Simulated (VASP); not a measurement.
**PbSe: single point with PBEsol**

Crystal: PbSe.

```
CELL_PARAMETERS angstrom
5.34946 0.00000 0.00000
0.00000 5.34946 0.00000
0.00000 0.00000 4.22127
ATOMIC_POSITIONS crystal
Pb 0.50000 0.00000 0.31825
Pb 0.00000 0.50000 0.68175
Se 0.00000 0.00000 0.00000
Se 0.50000 0.50000 0.00000
```

- Program: VASP 6.6.1
- Task: single point
- Functional: PBEsol
- Potentials or basis: VASP PAW PBE potentials, release 64 (Pb_d, Se)
- Cutoff: 520 eV
- k mesh: 6 × 6 × 8
- Occupations: gaussian, width 0.05 eV
- Spin: no spin polarisation
- Dipole correction: no
- Further INCAR settings: ALGO = Normal; EDIFF = 1e-07; NBANDS = 28

```json
{
  "Pressure": "-2.6 GPa",
  "Largest force": "0.106 eV/Å",
  "Band gap on the k mesh": "0.36 eV (least direct gap 0.83 eV)"
}
```

Forces on the atoms (eV/Å):
```
Pb   0.000  0.000 -0.106
Pb   0.000  0.000  0.106
Se   0.000  0.000  0.000
Se   0.000  0.000  0.000
```

Stress tensor (GPa, compression positive):
```
-2.70  0.00  0.00
 0.00 -2.70  0.00
 0.00  0.00 -2.26
```

Levels at points of the mesh, in eV from the valence-band top:
| k point | band 18 | band 19 | band 20 | band 21 | band 22 | band 23 |
| --- | --- | --- | --- | --- | --- | --- |
| (0.00, 0.00, 0.00) | -1.32 | -1.04 | -0.26 | 1.95 | 3.90 | 4.49 |
| (0.50, 0.00, 0.00) | -1.28 | -0.44 | -0.44 | 1.87 | 1.87 | 4.53 |
| (0.50, 0.50, 0.00) | -0.69 | -0.11 | -0.11 | 0.72 | 0.72 | 3.27 |
| (0.00, 0.00, 0.50) | -1.41 | -1.14 | -1.14 | 0.75 | 0.99 | 1.12 |
| (0.50, 0.00, 0.50) | -2.24 | -1.22 | -1.22 | 2.30 | 2.30 | 2.67 |
| (0.50, 0.50, 0.50) | -3.18 | 0.00 | 0.00 | 3.84 | 3.84 | 4.05 |

Wall time 2.2 min on 1 thread of AMD EPYC 9755 128-Core Processor, on a shared host, peak memory 0.27 GiB.

Caveat: the PAW data sets were made with another functional, which shifts forces and pressure a little; spin-orbit coupling is left out, which moves the levels of the heavy elements. A k mesh can miss the band edges.
